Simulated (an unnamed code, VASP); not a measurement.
**Two plane-wave programs on Hf4N**

```
Hf N
1.0
     6.34235    0.00000    0.00000
     0.00000    5.01676    0.00000
     0.00000    0.00000   22.16652
Hf N
8 2
Direct
  0.00000 0.75000 0.18045
  0.50000 0.75000 0.18045
  0.25000 0.25000 0.22175
  0.75000 0.25000 0.22175
  0.25000 0.75000 0.29648
  0.75000 0.75000 0.29648
  0.00000 0.25000 0.33684
  0.50000 0.25000 0.33684
  0.12500 0.75000 0.49924
  0.12500 0.75000 0.54887
```

Alike in both runs: task single point; functional PBE; dispersion D3(BJ); k mesh 4 × 6 × 1; occupations gaussian, width 0.1 eV; no spin polarisation.

|  | VASP | unnamed code |
| --- | --- | --- |
| version | VASP 6.6.1 | unnamed code |
| potentials or method | VASP PAW PBE potentials, release 64 (Hf_pv, N) | scalar-relativistic, plane waves, PAW |
| plane-wave cutoff (eV) | 520 | 420 |
| valence electrons in the cell | 90 | 218 |

|  | VASP | unnamed code | unnamed code less VASP |
| --- | --- | --- | --- |
| gap on the k mesh at the Fermi level (eV) | none | none | - |
| rms of the force components (eV/Å) | 0.567 | 0.110 | -0.4569 |

Atom by atom the forces differ by 0.464 eV/Å (rms over components). A gap of «none» marks a metal or a gap that the smearing closes. One of these differences is far larger than is usual between the two programs; its cause wasn't traced. VASP's potentials hold 90 valence electrons a cell and the unnamed code's 218, so a difference there can come from the potentials and not from the codes.

Spin-orbit coupling is off throughout. Noted on VASP's run: the standard files for N, O and F lose accuracy on very short bonds.

How long it took:

- unnamed code: 56 s of wall time on 4 threads of an Arm Neoverse N1, started by `dft run input.yaml --threads 4 --pin off --max-ram 12288MiB --backend cpu --events-out ev --progress --plain --runs-dir out`.

Each run was timed once on a shared host, so it is rough. A time includes anything else that the run computed. The unnamed code was a development build. These times show the scale of the cost.
